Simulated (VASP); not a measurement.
The system is Sb.

```
CELL_PARAMETERS angstrom
3.12240 0.00000 0.00000
0.00000 4.34752 0.00000
-0.03891 0.00000 4.40585
ATOMIC_POSITIONS crystal
Sb 0.98861 0.75000 0.75883
Sb 0.01139 0.25000 0.24117
```

```yaml
Program: VASP 6.6.1
Task: relaxation of cell and atoms
Functional: PBEsol
Potentials_or_basis: VASP PAW PBE potentials, release 64 (Sb)
Cutoff: 500 eV
k_mesh: 8 × 6 × 6
Occupations: gaussian, width 0.05 eV
Spin: no spin polarisation
```

At the start: pressure -2.1 GPa; volume 29.90 Å³/atom.

Question: How do energy, volume and symmetry change on relaxing?

Answer: Over 10 steps the energy falls by 10.3 meV/atom and the volume is 28.82 Å³/atom (-3.6 %); space group P2_1/m (No. 11, to 0.1 Å) before, P4/nmm (No. 129, to 0.1 Å).

Step by step:
```tsv
step	energy change (eV)	largest force (eV/Å)	pressure (GPa)	volume (Å³)
1	0.0000	0.0304	-2.07	59.81
2	-0.0114	0.1207	1.53	56.52
3	-0.0165	0.0840	0.14	57.66
4	-0.0181	0.0800	0.06	57.73
5	-0.0186	0.0695	-0.01	57.79
6	-0.0197	0.0466	-0.10	57.84
7	-0.0202	0.0134	-0.23	57.91
8	-0.0202	0.0178	-0.20	57.89
9	-0.0205	0.0155	0.21	57.50
10	-0.0206	0.0158	0.06	57.64
```

Final structure:
```
Sb
1.0
     3.11500    0.00000    0.01934
     0.00000    4.32100    0.00000
    -0.01192    0.00000    4.28204
Sb
2
Direct
  0.99078 0.75000 0.75328
  0.00922 0.25000 0.24672
```

Caveat: the PAW data sets were made with another functional, which shifts forces and pressure a little.

Time and hardware: the PBEsol cell relaxation behind this (2 atoms in its input) took 3.5 min (wall time) on one MPI rank of Intel Xeon 8481C. Command: `mpirun -np 1 vasp_std > vasp.out`. The host was shared, so the time is rough.
